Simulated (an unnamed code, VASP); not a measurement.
**Two plane-wave programs on SiC**

File INCAR:

```
PREC = Accurate ; ENCUT = 520
EDIFF = 1E-6 ; ISMEAR = 0
SIGMA = 0.05 ; LREAL = False
LASPH = True ; NELM = 80
ALGO = Normal ; ISIF = 2
LWAVE = False ; LCHARG = False
GGA = PS ; NBANDS = 26
```

Contents of KPOINTS:

```
Automatic mesh
0
Gamma
  12 12 4
```

File POSCAR:

```
SiC
1.0
    3.0780670561      0.0000000000      0.0000000000
   -1.5390335280      2.6656842651      0.0000000000
    0.0000000000      0.0000000000     10.0758090271
Si C
4 4
Direct
    0.6683738625      0.3333333333      0.9271090994
    0.3316261375      0.6666666667      0.4485465840
    0.0017618921      0.0000000000      0.6930384545
   -0.0017618921      0.0000000000      0.1827562441
    0.6617934785      0.3333333333      0.7469610910
    0.3382065215      0.6666666667      0.2526772458
    0.0037109680      0.0000000000      0.5102187608
   -0.0037109680      0.0000000000     -0.0093094796
```

Input for the unnamed code:

```yaml
crystal:
  lattice:
    - [3.0780670561, 0.0, 0.0]
    - [-1.539033528, 2.6656842651, 0.0]
    - [0.0, 0.0, 10.0758090271]
  atoms:
    - { symbol: Si, position: [0.6683738625, 0.3333333333, 0.9271090994] }
    - { symbol: Si, position: [0.3316261375, 0.6666666667, 0.448546584] }
    - { symbol: Si, position: [0.0017618921, 0.0, 0.6930384545] }
    - { symbol: Si, position: [-0.0017618921, 0.0, 0.1827562441] }
    - { symbol: C, position: [0.6617934785, 0.3333333333, 0.746961091] }
    - { symbol: C, position: [0.3382065215, 0.6666666667, 0.2526772458] }
    - { symbol: C, position: [0.003710968, 0.0, 0.5102187608] }
    - { symbol: C, position: [-0.003710968, 0.0, -0.0093094796] }
basis:
  ecutwfc: 520.0
kpoints:
  mp_grid: { grid: [12, 12, 4] }
hamiltonian:
  xc: pbesol
  pseudopotentials: { kind: paw, paw: { folder: soft_1 } }
scf:
  occupations: { method: gaussian, width: 0.05 }
output:
  forces: true
  stress: true
  eigenvalues: true
```

Change from the starting cell: mode 10 frozen in at -0.108 Å and mode 18 at -0.015 Å (largest displacements).

Alike in both runs: task single point; functional PBEsol; k mesh 12 × 12 × 4; occupations gaussian, width 0.05 eV; no spin polarisation.

|  | VASP | unnamed code |
| --- | --- | --- |
| version | VASP 6.6.1 | unnamed code |
| potentials or method | VASP PAW PBE potentials, release 64 (Si, C) | scalar-relativistic, plane waves, PAW |
| plane-wave cutoff (eV) | 520 | 520 |
| valence electrons in the cell | 32 | 32 |

|  | VASP | unnamed code | unnamed code less VASP |
| --- | --- | --- | --- |
| gap on the k mesh at the Fermi level (eV) | 1.71 | 1.72 | +0.008 |
| least direct gap on the mesh (eV) | 3.03 | 3.04 | +0.010 |
| pressure (GPa) | 1.2 | 0.9 | -0.35 |
| traceless stress, the component that is largest in VASP (GPa) | 0.87 | 0.86 | -0.004 |
| rms of the force components (eV/Å) | 0.636 | 0.635 | -0.0009 |

VASP's potentials were made for PBE, not for PBEsol, and the unnamed code warns of the same on its side. Atom by atom the forces differ by 0.003 eV/Å (rms over components). With one functional, cell and mesh, what is left measures potentials, basis and numerics.

Time and hardware:

|  | unnamed code | VASP |
| --- | --- | --- |
| wall time | 23 s | not given |
| run on | 2 threads | 1 core |
| processor | Intel Xeon Platinum 8488C (Sapphire Rapids) | Intel Xeon 6975P-C (Granite Rapids) |
| launch command | `dft run input.yaml --threads 2 --pin off --max-ram 4096MiB --backend cpu --events-out ev --progress --plain --runs-dir out` | `mpirun -np 1 vasp_std > vasp.out` |

Each time is that of a single run on a shared host, so it is rough. A run may also have computed things that aren't shown. The unnamed code was a development build.
